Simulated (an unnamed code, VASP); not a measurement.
# Ta2SiOF2 in VASP and in the unnamed code

The input INCAR:

```
ALGO = Normal ; EDIFF = 1E-6
ENCUT = 520 ; GGA = PE
ISIF = 2 ; ISMEAR = 0
LASPH = True ; LCHARG = True
LELF = True ; LREAL = False
LVHAR = True ; LWAVE = False
NBANDS = 32 ; NELM = 100
PREC = Accurate ; SIGMA = 0.1
```

Contents of KPOINTS:

```
k-points
0
Gamma
  6 6 4
```

Contents of POSCAR:

```
Ta2SiOF2
1.0
    3.4193902400      0.0000000000      0.0000000000
    0.0000000000      3.4193902400      0.0000000000
    0.0000000000      0.0000000000      5.8463978500
Ta Si O F
2 1 1 2
Direct
    0.5000000000      0.0000000000      0.9940500300
    0.0000000000      0.5000000000      0.9940500300
    0.0000000000      0.0000000000      0.1747010100
    0.5000000000      0.5000000000      0.8326429700
    0.0000000000      0.0000000000      0.6321269900
    0.5000000000      0.5000000000      0.3710280100
```

Input for the unnamed code:

```yaml
crystal:
  lattice:
    - [3.41939024, 0.0, 0.0]
    - [0.0, 3.41939024, 0.0]
    - [0.0, 0.0, 5.84639785]
  atoms:
    - { symbol: Ta, position: [0.5, 0.0, 0.99405003] }
    - { symbol: Ta, position: [0.0, 0.5, 0.99405003] }
    - { symbol: Si, position: [0.0, 0.0, 0.17470101] }
    - { symbol: O, position: [0.5, 0.5, 0.83264297] }
    - { symbol: F, position: [0.0, 0.0, 0.63212699] }
    - { symbol: F, position: [0.5, 0.5, 0.37102801] }
basis:
  ecutwfc: 420
kpoints:
  mp_grid: { grid: [6, 6, 4] }
hamiltonian:
  xc: pbe
scf:
  occupations: { method: gaussian, width: 0.1 }
  lower_state_search: "off"
output:
  forces: true
  stress: true
  eigenvalues: true
```

Change from the starting cell: species swapped into the LaGdCl2O2 type (P4mm, No. 99).

Alike in both runs: task single point; functional PBE; k mesh 6 × 6 × 4; occupations gaussian, width 0.1 eV; no spin polarisation.

|  | VASP | unnamed code |
| --- | --- | --- |
| version | VASP 6.6.1 | unnamed code |
| potentials or method | VASP PAW PBE potentials, release 64 (Ta_pv, Si, O, F) | scalar-relativistic, plane waves, PAW |
| plane-wave cutoff (eV) | 520 | 420 |
| valence electrons in the cell | 46 | 50 |

```csv
,VASP,unnamed code,unnamed code less VASP
gap on the k mesh at the Fermi level (eV),none,none,-
rms of the force components (eV/Å),7.122,7.081,-0.0410
```

Atom by atom the forces differ by 0.068 eV/Å (rms over components). A gap of «none» marks a metal or a gap that the smearing closes. The functional is the same, so the differences come from potentials, cutoffs and numerics. VASP's potentials hold 46 valence electrons a cell and the unnamed code's 50, so a difference there can come from the potentials and not from the codes.

Neither program's run includes spin-orbit coupling.

Time and hardware:

|  | VASP | unnamed code |
| --- | --- | --- |
| wall time | not given | 11 s |
| run on | 1 core | 1 thread |
| processor | virtual AMD Turin | AMD EPYC (Zen 3) |
| launch command | `mpirun -np 1 vasp_std > vasp.out` | `dft run input.yaml --threads 1 --pin off --max-ram 2560MiB --backend cpu --events-out ev --progress --plain --runs-dir out` |

Each run was timed once on a shared host, so it is rough. A time includes anything else that the run computed. The unnamed code was a development build. These times show the scale of the cost.
